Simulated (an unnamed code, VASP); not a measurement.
# Two plane-wave programs on ZnS

File INCAR:

```
SYSTEM = ZnS
ALGO = Normal
EDIFF = 1E-6
ENCUT = 500
GGA_COMPAT = .FALSE.
ISIF = 2
ISMEAR = 0
LASPH = .TRUE.
LCHARG = .FALSE.
LREAL = .FALSE.
LWAVE = .FALSE.
NBANDS = 26
NELM = 120
PREC = Accurate
SIGMA = 0.1
```

Contents of KPOINTS:

```
k-points
0
G
  4 4 6
  0 0 0
```

The input POSCAR:

```
ZnS
1.0
    3.9750342851      0.0000000000      0.0000000000
    0.0000000000      5.6215474209      0.0000000000
    0.0000000000      0.0000000000      3.5711539363
Zn S
2 2
Direct
    0.0000000000      0.0000000000      0.0000000000
    0.5000000000      0.5000000000      0.5000048000
    0.5000000000      0.2500000000      0.0000000000
    0.0000000000      0.7500000000      0.5000048000
```

Input for the unnamed code:

```yaml
crystal:
  lattice:
    - [3.9750342851, 0.0, 0.0]
    - [0.0, 5.6215474209, 0.0]
    - [0.0, 0.0, 3.5711539363]
  atoms:
    - { symbol: Zn, position: [0.0, 0.0, 0.0] }
    - { symbol: S, position: [0.5, 0.25, 0.0] }
    - { symbol: Zn, position: [0.5, 0.5, 0.5000048] }
    - { symbol: S, position: [0.0, 0.75, 0.5000048] }
basis:
  ecutwfc: 420
kpoints:
  mp_grid: { grid: [4, 4, 6] }
hamiltonian:
  xc: lda
  pseudopotentials: { kind: paw, paw: { folder: soft_1 } }
scf:
  occupations: { method: gaussian, width: 0.1 }
output:
  forces: true
  stress: true
  eigenvalues: true
```

Alike in both runs: task single point; functional LDA; k mesh 4 × 4 × 6; occupations gaussian, width 0.1 eV; no spin polarisation.

|  | VASP | unnamed code |
| --- | --- | --- |
| version | VASP 6.6.1 | unnamed code |
| potentials or method | VASP PAW LDA potentials, release 64 (Zn, S), cutoff 500 eV | scalar-relativistic, plane waves, PAW |
| valence electrons in the cell | 36 | 36 |

VASP gave:

```
gap on the k mesh at the Fermi level (eV) : 1.38
least direct gap on the mesh (eV)         : 1.38
pressure (GPa)                            : -4.1
rms of the force components (eV/Å)        : 0.274
```

Problem. What did the unnamed code give for the same quantities?

Solution. gap on the k mesh at the Fermi level (eV): 1.35; least direct gap on the mesh (eV): 1.35; pressure (GPa): -4.3; rms of the force components (eV/Å): 0.268.

LDA's correlation is that of Perdew and Zunger in VASP and of Perdew and Wang (1992) in the unnamed code. The unnamed code's warnings: structure snapped to symmetry.

Time and hardware:

|  | unnamed code | VASP |
| --- | --- | --- |
| wall time | 0.99 s | not given |
| run on | 4 threads | 1 core |
| processor | Intel Xeon 6975P-C (Granite Rapids) | Intel Xeon Platinum 8375C (Ice Lake) |
| launch command | `dft run input.yaml --threads 4 --pin off --max-ram 10240MiB --backend cpu --events-out ev --progress --plain --runs-dir out` | `mpirun -np 1 vasp_std > vasp.out` |

Each time is that of a single run on a host shared with other jobs, which can slow it. A time includes anything else that the run computed. The unnamed code was a development build. These times show the scale of the cost.
